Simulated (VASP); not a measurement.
Set up this calculation in VASP 6.6.1, as the native input.

```yaml
Task: electric field gradients
Functional: LDA
Potentials_or_basis: VASP PAW LDA potentials, release 64 (Si, O)
Cutoff: 520 eV
k_mesh: 7 × 7 × 11
Occupations: fermi-dirac, width 0.02 eV
Spin: no spin polarisation
Dipole_correction: no
Further_INCAR_settings: ALGO = Normal; EDIFF = 1e-08; NBANDS = 25
```

The structure of SiO2 lies in POSCAR:

```
SiO2
1.0
    4.1667000000      0.0000000000      0.0000000000
    0.0000000000      4.1667000000      0.0000000000
    0.0000000000      0.0000000000      2.6645000000
Si O
2 4
Direct
    0.0000000000      0.0000000000      0.0000000000
    0.5000000000      0.5000000000      0.5000000000
    0.3052552527      0.3052552527      0.0000000000
    0.1947447473      0.8052552527      0.5000000000
    0.6947447473      0.6947447473      0.0000000000
    0.8052552527      0.1947447473      0.5000000000
```

These files were run (other wordings do the same):

INCAR

```
SYSTEM = SiO2
PREC = Accurate ; ENCUT = 520
EDIFF = 1E-8 ; ISMEAR = -1
SIGMA = 0.02 ; LREAL = .False.
LASPH = .True. ; NELM = 120
ALGO = Normal ; ISIF = 2
LWAVE = .False. ; LCHARG = .False.
GGA = CA ; LEFG = .True.
NBANDS = 25 ; GGA_COMPAT = .False.
```

KPOINTS

```
Automatic mesh
0
Gamma
  7 7 11
  0 0 0
```

Potentials or basis: VASP PAW LDA potentials, release 64 (Si, O).

Command:

```bash
$ cat potpaw_LDA.64/Si/POTCAR potpaw_LDA.64/O/POTCAR > POTCAR
$ mpirun -np 1 vasp_std > vasp.out
```

It gave:

| Item | Value |
| --- | --- |
| Pressure | -1.3 GPa |
| Largest force | 0.080 eV/Å |
| Band gap on the k mesh | 5.69 eV |
| Largest electric field gradient by atom | Si +18.1; O -107.1 V/Å² |

Caveat: without QUAD_EFG the Cq values of the log hold for a quadrupole moment of 1 mb, not for the nuclei.

It took 81 s on 1 thread of Intel Xeon 8481C (shared host), peak memory 0.16 GiB.
